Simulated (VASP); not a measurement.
# HfO2 in VASP: single point with PBE+D3(BJ)

Aim: the single point of HfO2 with PBE+D3(BJ).

All numbers are computed with VASP 6.6.1; they aren't measurements. Logs are shortened: lines on timing, memory, paths and dates and some standing lists are left out, and cuts for length are marked.

### 1 The cell of the first run

The cell holds a slab with vacuum, 3 atoms: a = 3.243 Å, b = 3.243 Å, c = 32.000 Å, α = 90.00°, β = 90.00°, γ = 120.00°.

### 2 Single point, PBE+D3(BJ)

Contents of INCAR:

```
PREC = Accurate
ENCUT = 520
EDIFF = 1E-6
ISMEAR = 0
SIGMA = 0.1
LREAL = F
LASPH = T
NELM = 120
ALGO = Normal
ISIF = 2
LWAVE = F
LCHARG = F
LDIPOL = T
IDIPOL = 3
DIPOL = 0.5 0.5 0.500
GGA = PE
IVDW = 12
NBANDS = 18
GGA_COMPAT = F
NELMDL = -8
```

Contents of KPOINTS:

```
Automatic mesh
0
Gamma
  9 9 1
```

Contents of POSCAR:

```
HfO2
1.0
    3.2429183348      0.0000000000      0.0000000000
   -1.6214591674      2.8084496603      0.0000000000
    0.0000000000      0.0000000000     32.0000000000
Hf O
1 2
Direct
    0.0000000000      0.0000000000      0.5000000000
    0.3333333333      0.6666666667      0.5304231442
    0.6666666667      0.3333333333      0.4695768558
```

Potentials or basis: VASP PAW PBE potentials, release 64 (Hf_pv, O).

Run with:

```console
cat potpaw_PBE.64/Hf_pv/POTCAR potpaw_PBE.64/O/POTCAR > POTCAR
mpirun -np 1 vasp_std > vasp.out
```

OUTCAR:

```text
PREC = Accurate
   ENCUT = 520
   EDIFF = 1E-6
   ISMEAR = 0
   LREAL = F
   LASPH = T
   NELM = 120
   ISIF = 2
   GGA = PE
   IVDW = 12
   NELMDL = -8
 IVDW          = 12

 ion  position               nearest neighbor table
   1  0.000  0.000  0.500-   2 2.11   3 2.11   2 2.11   3 2.11   3 2.11   2 2.11
   2  0.333  0.667  0.530-   1 2.11   1 2.11   1 2.11
   3  0.667  0.333  0.470-   1 2.11   1 2.11   1 2.11

  LATTYP: Found a hexagonal cell.
 ALAT       =     3.2429183348
 C/A-ratio  =     9.8676552094

  Lattice vectors:

 A1 = (   3.2429183348,   0.0000000000,   0.0000000000)
 A2 = (  -1.6214591674,   2.8084496603,   0.0000000000)
 A3 = (   0.0000000000,   0.0000000000,  32.0000000000)

Analysis of symmetry for initial positions (statically):
=====================================================================
 Subroutine PRICEL returns:
 Original cell was already a primitive cell.

 Routine SETGRP: Setting up the symmetry group for a
 hexagonal supercell.

 Subroutine GETGRP returns: Found 12 space group operations
 (whereof 12 operations were pure point group operations)
 out of a pool of 24 trial point group operations.

The static configuration has the point symmetry D_3d.

Analysis of symmetry for dynamics (positions and initial velocities):
=====================================================================
 Subroutine PRICEL returns:
 Original cell was already a primitive cell.

 Routine SETGRP: Setting up the symmetry group for a
 hexagonal supercell.

 Subroutine GETGRP returns: Found 12 space group operations
 (whereof 12 operations were pure point group operations)
 out of a pool of 24 trial point group operations.

The dynamic configuration has the point symmetry D_3d.

 Subroutine INISYM returns: Found 12 space group operations
 (whereof 12 operations are pure point group operations),
 and found     1 'primitive' translations

----------------------------------------------------------------------------------------

                                     Primitive cell

  volume of cell :     291.4423

  direct lattice vectors                    reciprocal lattice vectors
     3.242918335  0.000000000  0.000000000     0.308364225  0.178034168  0.000000000
    -1.621459167  2.808449660  0.000000000     0.000000000  0.356068337  0.000000000
     0.000000000  0.000000000 32.000000000     0.000000000  0.000000000  0.031250000

  length of vectors
[... 76 lines left out ...]
   NFREE  =      0    steps in history (QN), initial steepest desc. (CG)
   ISIF   =      2    stress and relaxation
   ISYM   =      2    0-nonsym 1-usesym 2-fastsym
   POTIM  = 0.5000    time-step for ionic-motion
   TEBEG  =    0.0;   TEEND  =   0.0 temperature during run
   PSTRESS=    0.0 pullay stress
   NELECT =      22.0000    total number of electrons
   NUPDOWN=      -1.0000    fix difference up-down
   EMIN   =  10.00;   EMAX   =-10.00  energy-range for DOS
   EFERMI =   0.00;   METHOD = LEGACY
   ISMEAR =     0;   SIGMA  =   0.10  broadening in eV -4-tet -1-fermi 0-gaus
   EFERMI_NEDOS =   21; number of points for ismear=-14 and -15
   IALGO  =     38    algorithm
   IMIX   =      4    mixing-type and parameters
     AMIX     =   0.40;   BMIX     =  1.00
     AMIX_MAG =   1.60;   BMIX_MAG =  1.00
  volume/ion in A,a.u.               =      97.15       655.58
  Fermi-wavevector in a.u.,A,eV,Ry     =   0.691881  1.307466  6.513103  0.478700
  Thomas-Fermi vector in A             =   1.773657
   LORBIT       =      0    0 simple, 1 ext, 2 COOP (PROOUT), +10 PAW based schemes
   GGA     = PE    functional components
   LHFCALC =     F    Hartree Fock is set to
   AEXX    =    0.0000 exact exchange contribution
   IVDW    =    12    specifies the selected vdW correction
   LEPSILON=     F    determine dielectric tensor
   LRPA    =     F    only Hartree local field effects (RPA)
 non-spin polarized calculation
 Gauss-broadening in eV      SIGMA  =   0.10
  energy-cutoff  :      520.00
  volume of cell :      291.44
 maximum number of plane-waves:      7944
   NGX = 13   NGY = 13   NGZ =119

 number of electron      22.0000011 magnetization

 dipolmoment           0.000000      0.000000      0.000000 electrons x Angstroem

 Free energy of the ion-electron system (eV)
  ---------------------------------------------------
  ext. energy  EPLUGINS =         0.00000000
  ---------------------------------------------------
  free energy    TOTEN  =       -29.83663131 eV

  energy without entropy =      -29.83663131  energy(sigma->0) =      -29.83663131

 E-fermi :  -6.2194     XC(G=0):  -1.7578

 val. band max:       -6.6756416856   @ k =   0.2222   0.1111   0.0000
 cond. band min:      -1.7955241586   @ k =   0.4444   0.0000   0.0000
 fundamental gap:      4.8801175271
 Fermi energy:        -6.2194210659

 k-point     1 :       0.0000    0.0000    0.0000
  band No.  band energies     occupation
      1     -35.7397      2.00000
      2     -35.2727      2.00000
      3     -35.2727      2.00000
      4     -23.7140      2.00000
      5     -21.8706      2.00000
      6     -10.1873      2.00000
[... 229 lines left out ...]
      5     -22.3855      2.00000
      6      -9.5539      2.00000
[... 10 lines left out ...]
     17       5.3934      0.00000
     18       6.2101      0.00000

------------------------ aborting loop because EDIFF is reached ----------------------------------------

 vacuum level on the upper side and lower side of the slab       (xc-potential included)        -0.007        -0.007

 Edisp (eV)   -0.32077

 E8    (eV) :    -0.1451

  FORCE on cell =-STRESS in cart. coord.  units (eV):
  Direction    XX          YY          ZZ          XY          YZ          ZX
  --------------------------------------------------------------------------------------
  -------------------------------------------------------------------------------------
  Total      -0.78410    -0.78410    -0.45080    -0.00000     0.00000    -0.00000
  in kB      -4.31052    -4.31052    -2.47824    -0.00000     0.00000    -0.00000
  external pressure =       -3.70 kB  Pullay stress =        0.00 kB

 VOLUME and BASIS-vectors are now :
 -----------------------------------------------------------------------------
  energy-cutoff  :      520.00
  volume of cell :      291.44
      direct lattice vectors                 reciprocal lattice vectors
     3.242918335  0.000000000  0.000000000     0.308364225  0.178034168  0.000000000
    -1.621459167  2.808449660  0.000000000     0.000000000  0.356068337  0.000000000
     0.000000000  0.000000000 32.000000000     0.000000000  0.000000000  0.031250000

 POSITION                                       TOTAL-FORCE (eV/Angst)
 -----------------------------------------------------------------------------------
      0.00000      0.00000     16.00000         0.000000      0.000000      0.000000
     -0.00000      1.87230     16.97354         0.000000     -0.000000     -0.207636
      1.62146      0.93615     15.02646        -0.000000      0.000000      0.207636
 -----------------------------------------------------------------------------------
    total drift:                                0.000000      0.000000      0.000000

  FREE ENERGIE OF THE ION-ELECTRON SYSTEM (eV)
  ---------------------------------------------------
  free  energy   TOTEN  =       -30.1574060254 eV

  energy  without entropy=      -30.1574060254  energy(sigma->0) =      -30.15740603

 vacuum level on the upper side and lower side of the slab         1.249         1.249
```

OSZICAR:

```text
N       E                     dE             d eps       ncg     rms          rms(c)
DAV:   1     0.148822877730E+03    0.14882E+03   -0.99172E+03   544   0.885E+02
DAV:   2    -0.111822902596E+02   -0.16001E+03   -0.15258E+03   580   0.201E+02
DAV:   3    -0.349862685373E+02   -0.23804E+02   -0.23731E+02   548   0.808E+01
[... 17 lines left out ...]
DAV:  21    -0.298366078157E+02   -0.54720E-04   -0.19562E-06   528   0.418E-03    0.763E-04
DAV:  22    -0.298366193697E+02   -0.11554E-04   -0.15780E-07   552   0.153E-03    0.439E-04
DAV:  23    -0.298366286698E+02   -0.93001E-05   -0.25621E-07   418   0.149E-03    0.367E-04
DAV:  24    -0.298366306493E+02   -0.19795E-05   -0.68304E-08   486   0.785E-04    0.328E-04
DAV:  25    -0.298366313121E+02   -0.66281E-06   -0.55629E-09   508   0.312E-04
   1 F= -.30157406E+02 E0= -.30157406E+02  d E =-.763562E-11
```

Wall time 2.1 min (1 thread of AMD EPYC (Zen 3), shared host); peak memory 0.37 GiB.

What came out:

```
Free energy                : -30.1574 eV
Largest force              : 0.208 eV/Å
Band gap on the k mesh     : 4.88 eV (least direct gap 5.08 eV)
Dispersion energy per atom : -0.107 eV
```

Forces on the atoms (eV/Å):
```
Hf   0.000  0.000  0.000
O    0.000  0.000 -0.208
O    0.000  0.000  0.208
```

Caveat: spin-orbit coupling is left out, which moves the levels of the heavy elements.
